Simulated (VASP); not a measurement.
# HoAl3Br (R-3m) in VASP: a series of runs

Runs on HoAl3Br. Level: PBE. Tasks: single point, relaxation of cell and atoms.

Everything below comes from runs of VASP 6.6.1. Logs are shortened: lines on timing, memory, paths and dates and some standing lists are left out, and cuts for length are marked.

### Step 1. The cell of the first run

Symmetry: R-3m, No. 166, trigonal system. Conventional cell: a = 5.197 Å, b = 5.197 Å, c = 12.968 Å, α = 90.00°, β = 90.00°, γ = 120.00°. Ho (site symmetry -3m) has 6 Al at 2.60 Å within 3.4 Å. Al (site symmetry 2/m) has 2 Ho at 2.60 Å and 4 Al at 2.60 Å and 2 Br at 2.63 Å within 3.4 Å. Br (site symmetry -3m) has 6 Al at 2.63 Å within 3.5 Å.

The cell was generated, and may not be a known phase.

### Step 2. Single point, PBE

File INCAR:

```
SYSTEM = HoAl3Br
PREC = Accurate ; ENCUT = 500
EDIFF = 1E-6 ; ISMEAR = 0
SIGMA = 0.1 ; LREAL = .FALSE.
LASPH = .TRUE. ; NELM = 200
ALGO = Normal ; ISIF = 2
LWAVE = .FALSE. ; LCHARG = .TRUE.
GGA = PE ; LELF = .TRUE.
LVHAR = .TRUE. ; NBANDS = 20
GGA_COMPAT = .FALSE. ; LMAXMIX = 6
```

File KPOINTS:

```
Automatic mesh
0
G
  6 6 6
  0 0 0
```

File POSCAR:

```
HoAl3Br
1.0
    2.5983608800      1.5001643600      4.3227600000
   -2.5983608800      1.5001643600      4.3227600000
    0.0000000000     -3.0003287100      4.3227600000
Ho Al Br
1 3 1
Direct
    0.5000000000      0.5000000000      0.5000000000
    0.0000000000      0.0000000000      0.5000000000
    0.5000000000      0.0000000000      0.0000000000
    0.0000000000      0.5000000000      0.0000000000
    0.0000000000      0.0000000000      0.0000000000
```

Potentials or basis: VASP PAW PBE potentials, release 64 (Ho_3, Al, Br), 4f in core.

On the command line:

```bash
$ cat potpaw_PBE.64/Ho_3/POTCAR potpaw_PBE.64/Al/POTCAR potpaw_PBE.64/Br/POTCAR > POTCAR
$ mpirun -np 1 vasp_std > vasp.out
```

OUTCAR:

```text
SYSTEM = HoAl3Br
   PREC = Accurate
   ENCUT = 500
   EDIFF = 1E-6
   ISMEAR = 0
   LREAL = .FALSE.
   LASPH = .TRUE.
   NELM = 200
   ISIF = 2
   GGA = PE

 ion  position               nearest neighbor table
   1  0.500  0.500  0.500-   2 2.60   2 2.60   3 2.60   3 2.60   4 2.60   4 2.60
   2  0.000  0.000  0.500-   1 2.60   1 2.60   3 2.60   4 2.60   4 2.60   3 2.60   5 2.63   5 2.63

   3  0.500  0.000  0.000-   4 2.60   4 2.60   1 2.60   1 2.60   2 2.60   2 2.60   5 2.63   5 2.63

   4  0.000  0.500  0.000-   3 2.60   3 2.60   2 2.60   1 2.60   1 2.60   2 2.60   5 2.63   5 2.63

   5  0.000  0.000  0.000-   2 2.63   2 2.63   4 2.63   3 2.63   4 2.63   3 2.63

  LATTYP: Found a trigonal (rhomboedric) cell.
 ALAT       =     5.2619603179
 COS(alpha) =     0.5123212885

  Lattice vectors:

 A1 = (   2.5983608800,   1.5001643600,   4.3227600000)
 A2 = (  -2.5983608800,   1.5001643600,   4.3227600000)
 A3 = (   0.0000000000,  -3.0003287100,   4.3227600000)

Analysis of symmetry for initial positions (statically):
=====================================================================
 Subroutine PRICEL returns:
 Original cell was already a primitive cell.

 Routine SETGRP: Setting up the symmetry group for a
 trigonal (rhombohedral) supercell.

 Subroutine GETGRP returns: Found 12 space group operations
 (whereof 12 operations were pure point group operations)
 out of a pool of 12 trial point group operations.

The static configuration has the point symmetry D_3d.

Analysis of symmetry for dynamics (positions and initial velocities):
=====================================================================
 Subroutine PRICEL returns:
 Original cell was already a primitive cell.

 Routine SETGRP: Setting up the symmetry group for a
 trigonal (rhombohedral) supercell.

 Subroutine GETGRP returns: Found 12 space group operations
 (whereof 12 operations were pure point group operations)
 out of a pool of 12 trial point group operations.

The dynamic configuration has the point symmetry D_3d.

 Subroutine INISYM returns: Found 12 space group operations
 (whereof 12 operations are pure point group operations),
 and found     1 'primitive' translations

----------------------------------------------------------------------------------------

                                     Primitive cell

  volume of cell :     101.0999

  direct lattice vectors                    reciprocal lattice vectors
     2.598360880  1.500164360  4.322760000     0.192429005  0.111098938  0.077111228
    -2.598360880  1.500164360  4.322760000    -0.192429005  0.111098938  0.077111228
     0.000000000 -3.000328710  4.322760000     0.000000000 -0.222197876  0.077111228

  length of vectors
     5.261960318  5.261960318  5.261960318     0.235197869  0.235197869  0.235197869

  position of ions in fractional coordinates (direct lattice)
     0.500000000  0.500000000  0.500000000
     0.000000000  0.000000000  0.500000000
     0.500000000  0.000000000  0.000000000
     0.000000000  0.500000000  0.000000000
     0.000000000  0.000000000  0.000000000

  ion indices of the primitive-cell ions
   primitive index   ion index
                 1           1
                 2           2
                 3           3
                 4           4
                 5           5

----------------------------------------------------------------------------------------

 KPOINTS: Automatic mesh

Automatic generation of k-mesh.
 Grid dimensions read from file:
 generate k-points for:    6    6    6

 Generating k-lattice:

  Cartesian coordinates                     Fractional coordinates (reciprocal lattice)
     0.032071501  0.018516490  0.012851871     0.166666667  0.000000000  0.000000000
    -0.032071501  0.018516490  0.012851871     0.000000000  0.166666667  0.000000000
     0.000000000 -0.037032979  0.012851871     0.000000000  0.000000000  0.166666667

  Length of vectors
     0.039199645  0.039199645  0.039199645

  Shift w.r.t. Gamma in fractional coordinates (k-lattice)
     0.000000000  0.000000000  0.000000000

 Subroutine IBZKPT returns following result:
 ===========================================

 Found     32 irreducible k-points:

 Following reciprocal coordinates:
            Coordinates               Weight
  0.000000  0.000000  0.000000      1.000000
  0.166667  0.000000  0.000000      6.000000
  0.333333  0.000000 -0.000000      6.000000
  0.500000  0.000000  0.000000      3.000000
  0.166667  0.166667  0.000000      6.000000
  0.333333  0.166667  0.000000     12.000000
[... 16 lines left out ...]
  0.500000  0.500000  0.166667      6.000000
 -0.333333  0.500000  0.166667     12.000000
 [... further k-points ...]
   k-points           NKPTS =     32   k-points in BZ     NKDIM =     32   number of bands    NBANDS=     20
   number of dos      NEDOS =    301   number of ions     NIONS =      5
   total plane-waves  NPLWV =  64000
   dimension x,y,z NGX =    40 NGY =   40 NGZ =   40
   dimension x,y,z NGXF=    80 NGYF=   80 NGZF=   80
   ions per type =               1   3   1
   NGX,Y,Z   is equivalent  to a cutoff of  12.64, 12.64, 12.64 a.u.
   NGXF,Y,Z  is equivalent  to a cutoff of  25.28, 25.28, 25.28 a.u.
 SYSTEM =  HoAl3Br
   PREC   = accura    normal or accurate (medium, high low for compatibility)
   ISTART =      0    job   : 0-new  1-cont  2-samecut
   ICHARG =      2    charge: 1-file 2-atom 10-const
   ISPIN  =      1    spin polarized calculation?
   LNONCOLLINEAR =      F non collinear calculations
   LSORBIT =      F    spin-orbit coupling
   LASPH  =      T    aspherical Exc in radial PAW
   ENCUT  =  500.0 eV  36.75 Ry    6.06 a.u.   9.59  9.59  9.59*2*pi/ulx,y,z
   NELM   =    200;   NELMIN=  2; NELMDL= -5     # of ELM steps
   EDIFF  = 0.1E-05   stopping-criterion for ELM
   LREAL  =      F    real-space projection
   EDIFFG = 0.1E-04   stopping-criterion for IOM
   NSW    =      0    number of steps for IOM
   IBRION =     -1    ionic relax: 0-MD 1-quasi-New 2-CG
   NFREE  =      0    steps in history (QN), initial steepest desc. (CG)
   ISIF   =      2    stress and relaxation
   ISYM   =      2    0-nonsym 1-usesym 2-fastsym
   POTIM  = 0.5000    time-step for ionic-motion
   TEBEG  =    0.0;   TEEND  =   0.0 temperature during run
   PSTRESS=    0.0 pullay stress
   NELECT =      25.0000    total number of electrons
   NUPDOWN=      -1.0000    fix difference up-down
   EMIN   =  10.00;   EMAX   =-10.00  energy-range for DOS
   EFERMI =   0.00;   METHOD = LEGACY
   ISMEAR =     0;   SIGMA  =   0.10  broadening in eV -4-tet -1-fermi 0-gaus
   EFERMI_NEDOS =   21; number of points for ismear=-14 and -15
   IALGO  =     38    algorithm
   IMIX   =      4    mixing-type and parameters
     AMIX     =   0.40;   BMIX     =  1.00
     AMIX_MAG =   1.60;   BMIX_MAG =  1.00
  volume/ion in A,a.u.               =      20.22       136.45
  Fermi-wavevector in a.u.,A,eV,Ry     =   1.027554  1.941795 14.365942  1.055867
  Thomas-Fermi vector in A             =   2.161505
   LORBIT       =      0    0 simple, 1 ext, 2 COOP (PROOUT), +10 PAW based schemes
   GGA     = PE    functional components
   LHFCALC =     F    Hartree Fock is set to
   AEXX    =    0.0000 exact exchange contribution
   IVDW    =     0    specifies the selected vdW correction
   LEPSILON=     F    determine dielectric tensor
   LRPA    =     F    only Hartree local field effects (RPA)
 non-spin polarized calculation
 Gauss-broadening in eV      SIGMA  =   0.10
  energy-cutoff  :      500.00
  volume of cell :      101.10
 maximum number of plane-waves:      2613
 NGX is ok and might be reduce to    40
   NGX = 19   NGY = 19   NGZ = 19

 number of electron      24.9999999 magnetization

 Free energy of the ion-electron system (eV)
  ---------------------------------------------------
  ext. energy  EPLUGINS =         0.00000000
  ---------------------------------------------------
  free energy    TOTEN  =       -13.05282612 eV

  energy without entropy =      -13.03635220  energy(sigma->0) =      -13.04458916

 E-fermi :   6.1123     XC(G=0):  -9.7780

 val. band max:        6.0925161732   @ k =   0.3333   0.3333  -0.0000
 cond. band min:       6.1173747336   @ k =  -0.3333   0.3333   0.1667
 fundamental gap:      0.0248585604
 Fermi energy:         6.1123018675

 k-point     1 :       0.0000    0.0000    0.0000
  band No.  band energies     occupation
      1     -17.5564      2.00000
      2     -17.3117      2.00000
      3     -17.3117      2.00000
      4     -11.9950      2.00000
      5      -2.0219      2.00000
      6      -1.6770      2.00000
[... 12 lines left out ...]
     19      11.4029      0.00000
     20      11.4029      0.00000

 k-point     2 :       0.1667    0.0000    0.0000
  band No.  band energies     occupation
      1     -17.5570      2.00000
      2     -17.3218      2.00000
      3     -17.3139      2.00000
      4     -11.9705      2.00000
      5      -2.3984      2.00000
      6      -1.4085      2.00000
[... 12 lines left out ...]
     19      11.0720      0.00000
     20      11.1077      0.00000

 k-point     3 :       0.3333    0.0000   -0.0000
  band No.  band energies     occupation
      1     -17.5580      2.00000
      2     -17.3418      2.00000
      3     -17.3182      2.00000
      4     -11.9215      2.00000
      5      -2.8104      2.00000
      6      -1.1994      2.00000
[... 12 lines left out ...]
     19      10.4742      0.00000
     20      10.5161      0.00000

 k-point     4 :       0.5000    0.0000    0.0000
  band No.  band energies     occupation
      1     -17.5586      2.00000
      2     -17.3517      2.00000
      3     -17.3204      2.00000
      4     -11.8970      2.00000
      5      -2.9710      2.00000
      6      -1.1355      2.00000
[... 12 lines left out ...]
     19       9.8178      0.00000
     20      10.0528      0.00000

 k-point     5 :       0.1667    0.1667    0.0000
  band No.  band energies     occupation
      1     -17.5579      2.00000
      2     -17.3210      2.00000
      3     -17.3147      2.00000
      4     -11.9624      2.00000
      5      -2.7080      2.00000
      6      -1.0422      2.00000
[... 12 lines left out ...]
     19      10.6818      0.00000
     20      10.8564      0.00000

 k-point     6 :       0.3333    0.1667    0.0000
  band No.  band energies     occupation
      1     -17.5591      2.00000
      2     -17.3341      2.00000
      3     -17.3195      2.00000
      4     -11.9253      2.00000
      5      -2.9599      2.00000
      6      -0.9098      2.00000
[... 12 lines left out ...]
     19      10.1647      0.00000
     20      11.1458      0.00000

 k-point     7 :       0.5000    0.1667    0.0000
  band No.  band energies     occupation
      1     -17.5593      2.00000
      2     -17.3463      2.00000
      3     -17.3250      2.00000
      4     -11.8965      2.00000
      5      -2.9994      2.00000
      6      -1.0703      2.00000
[... 12 lines left out ...]
     19       9.7822      0.00000
     20      10.3321      0.00000
[... 277 lines left out ...]
 k-point    20 :       0.5000    0.3333    0.1667
  band No.  band energies     occupation
      1     -17.5628      2.00000
      2     -17.3330      2.00000
      3     -17.3203      2.00000
      4     -11.8920      2.00000
      5      -3.4846      2.00000
      6      -0.8009      2.00000
[... 12 lines left out ...]
     19      10.1512      0.00000
     20      11.1948      0.00000

 k-point    21 :      -0.3333    0.3333    0.1667
  band No.  band energies     occupation
      1     -17.5609      2.00000
      2     -17.3442      2.00000
      3     -17.3264      2.00000
      4     -11.8877      2.00000
      5      -3.1459      2.00000
      6      -1.2117      2.00000
[... 12 lines left out ...]
     19      10.0319      0.00000
     20      10.6098      0.00000

 k-point    22 :      -0.1667    0.3333    0.1667
  band No.  band energies     occupation
      1     -17.5590      2.00000
      2     -17.3444      2.00000
      3     -17.3263      2.00000
      4     -11.9043      2.00000
      5      -2.8102      2.00000
      6      -1.3767      2.00000
[... 12 lines left out ...]
     19       9.9429      0.00000
     20      10.5938      0.00000

 k-point    23 :       0.5000    0.5000    0.1667
  band No.  band energies     occupation
      1     -17.5632      2.00000
      2     -17.3375      2.00000
      3     -17.3208      2.00000
      4     -11.8872      2.00000
      5      -3.4572      2.00000
      6      -0.7755      2.00000
[... 12 lines left out ...]
     19      10.4009      0.00000
     20      11.2937      0.00000

 k-point    24 :      -0.3333    0.5000    0.1667
  band No.  band energies     occupation
      1     -17.5616      2.00000
      2     -17.3419      2.00000
      3     -17.3279      2.00000
      4     -11.8871      2.00000
      5      -3.1967      2.00000
      6      -0.9251      2.00000
[... 12 lines left out ...]
     19      10.5415      0.00000
     20      10.9730      0.00000

 [... further k-points ...]

------------------------ aborting loop because EDIFF is reached ----------------------------------------

  FORCE on cell =-STRESS in cart. coord.  units (eV):
  Direction    XX          YY          ZZ          XY          YZ          ZX
  --------------------------------------------------------------------------------------
  -------------------------------------------------------------------------------------
  Total       24.6942120     24.6942121      8.8865081      0.0000000      0.0000000      0.0000000
  in kB      391.3407461    391.3407478    140.8286566      0.0000000      0.0000001      0.0000000
  external PRESSURE =     307.8367169 kB  Pullay stress =       0.0000000 kB

 VOLUME and BASIS-vectors are now :
 -----------------------------------------------------------------------------
  energy-cutoff  :      500.00
  volume of cell :      101.10
      direct lattice vectors                 reciprocal lattice vectors
     2.598360880  1.500164360  4.322760000     0.192429005  0.111098938  0.077111228
    -2.598360880  1.500164360  4.322760000    -0.192429005  0.111098938  0.077111228
     0.000000000 -3.000328710  4.322760000     0.000000000 -0.222197876  0.077111228

 POSITION                                       TOTAL-FORCE (eV/Angst)
 -----------------------------------------------------------------------------------
      0.00000      0.00000      6.48414         0.000000      0.000000     -0.000000
      0.00000     -1.50016      2.16138         0.000000     -0.000000     -0.000000
      1.29918      0.75008      2.16138         0.000000     -0.000000      0.000000
     -1.29918      0.75008      2.16138        -0.000000     -0.000000      0.000000
      0.00000      0.00000      0.00000         0.000000     -0.000000      0.000000
 -----------------------------------------------------------------------------------
    total drift:                               -0.000000      0.000000     -0.000000

  FREE ENERGIE OF THE ION-ELECTRON SYSTEM (eV)
  ---------------------------------------------------
  free  energy   TOTEN  =       -13.0528261229 eV

  energy  without entropy=      -13.0363521969  energy(sigma->0) =      -13.04458916
```

Run time: 42 s. Hardware: 1 thread of Intel Xeon 6975P-C (Granite Rapids), shared host; peak memory 0.27 GiB.

What came out:

- Free energy: -13.0528 eV
- Pressure: 30.8 GPa
- Band gap on the k mesh: zero (an odd number of electrons rules out a gap without spin polarisation)

Levels at points of the mesh, in eV from the Fermi level:
```csv
k point,band 9,band 10,band 11,band 12,band 13,band 14,band 15,band 16,band 17,band 18
"(0.00, 0.00, 0.00)",-3.38,-3.38,-2.21,-0.51,0.19,0.19,0.76,0.76,3.51,5.13
"(0.50, 0.00, 0.00)",-2.99,-2.44,-2.31,-0.85,1.20,1.23,1.49,1.77,2.12,2.65
"(0.50, 0.50, 0.00)",-3.46,-2.50,-1.04,-0.92,-0.07,0.64,2.05,2.22,2.45,4.35
"(0.50, 0.50, 0.50)",-3.50,-1.52,-1.52,-0.57,-0.42,-0.42,2.00,2.00,2.23,2.26
```

Caveat: the stress differs along the axes, from 14 to 39 GPa; spin-orbit coupling is left out, which moves the levels of the heavy elements; the 4f electrons are frozen in the core, so they carry no moment and show no levels; the run has no spin polarisation. Spin polarisation is off, so any magnetic state and its effect on volume and gap are missing.

(Continued in part 2 of 2.)

The gap in the log of VASP goes by the Fermi energy; the results here count the filled bands.